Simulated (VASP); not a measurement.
## Ti14Sn (a cell with a defect): single point with PBEsol

System: Ti14Sn (a cell with a defect).

```xyz
15
Lattice="5.8787 0.0000 0.0000 -2.9394 5.0911 0.0000 0.0000 0.0000 9.2970" Properties=species:S:1:pos:R:3 pbc="T T T"
Ti    0.0108    1.6829    1.1802
Ti    1.4959    0.8250    8.0471
Ti   -1.5225    4.2541    1.0907
Ti   -0.2693    3.6197    3.3528
Ti   -1.1611    3.9828    5.8699
Ti    0.0925    3.3440    8.1313
Ti    2.8938    1.7265    1.0955
Ti    4.0743    0.9613    3.3569
Ti    3.3117    1.5512    5.8743
Ti    4.4898    0.7830    8.1359
Ti    1.3765    4.2895    1.1244
Ti    2.6956    3.5310    3.3761
Ti    1.7539    4.0743    5.8506
Ti    3.0704    3.3114    8.1026
Sn    0.7554    1.2551    4.6134
```

* Program: VASP 6.6.1
* Task: single point
* Functional: PBEsol
* Potentials or basis: VASP PAW PBE potentials, release 64 (Ti_sv, Sn_d)
* Cutoff: 400 eV
* k mesh: 4 × 4 × 2
* Occupations: methfessel-paxton, width 0.1 eV
* Spin: no spin polarisation
* Dipole correction: no
* Further INCAR settings: ALGO = Normal; EDIFF = 1e-06; NBANDS = 104

```json
{
 "Pressure": "-7.1 GPa",
 "Largest force": "0.059 eV/Å",
 "Band gap on the k mesh": "zero (bands 91 and 92 overlap by 0.40 eV)"
}
```

Forces in eV/Å, atoms in the order of the input:
```
Ti  -0.022  0.013 -0.049
Ti   0.023 -0.011  0.047
Ti   0.016 -0.033 -0.036
Ti   0.026 -0.024 -0.006
Ti  -0.022  0.015  0.015
Ti  -0.017  0.034  0.045
Ti   0.039  0.003 -0.044
Ti   0.025 -0.012 -0.011
Ti  -0.023  0.008  0.008
Ti  -0.038 -0.003  0.037
Ti  -0.026  0.016  0.015
Ti  -0.015  0.006 -0.028
Ti   0.012 -0.008  0.028
Ti   0.027 -0.015 -0.016
Sn  -0.005  0.012 -0.007
```

Stress tensor (GPa, compression positive):
```
-6.59 -1.10  2.08
-1.10 -7.88 -1.20
 2.08 -1.20 -6.98
```

Levels at points of the mesh, in eV from the Fermi level:
```tsv
k point	band 87	band 88	band 89	band 90	band 91	band 92	band 93	band 94	band 95	band 96
(0.00, 0.00, 0.00)	-0.40	-0.39	-0.25	0.01	0.31	0.54	0.58	0.62	0.66	0.77
(0.50, 0.00, 0.00)	-0.40	-0.30	-0.29	-0.27	-0.04	0.00	0.02	0.19	0.20	0.24
(0.00, 0.50, 0.00)	-0.40	-0.30	-0.29	-0.27	-0.04	-0.01	0.02	0.19	0.20	0.24
(0.50, 0.50, 0.00)	-0.36	-0.32	-0.23	-0.21	-0.20	-0.01	0.01	0.06	0.20	0.24
(0.00, 0.00, 0.50)	-0.60	-0.30	-0.10	0.05	0.13	0.47	0.51	0.53	0.66	0.67
(0.50, 0.00, 0.50)	-0.38	-0.31	-0.20	-0.17	-0.12	0.02	0.07	0.21	0.23	0.34
(0.00, 0.50, 0.50)	-0.38	-0.31	-0.20	-0.16	-0.12	0.02	0.06	0.21	0.24	0.34
(0.50, 0.50, 0.50)	-0.38	-0.33	-0.30	-0.25	-0.15	0.06	0.13	0.15	0.28	0.36
```

It took 31 min on 1 thread of Intel Xeon 8259CL (shared host), peak memory 0.47 GiB.

Caveat: the PAW data sets were made with another functional, which shifts forces and pressure a little; spin-orbit coupling is left out, which moves the levels of the heavy elements.
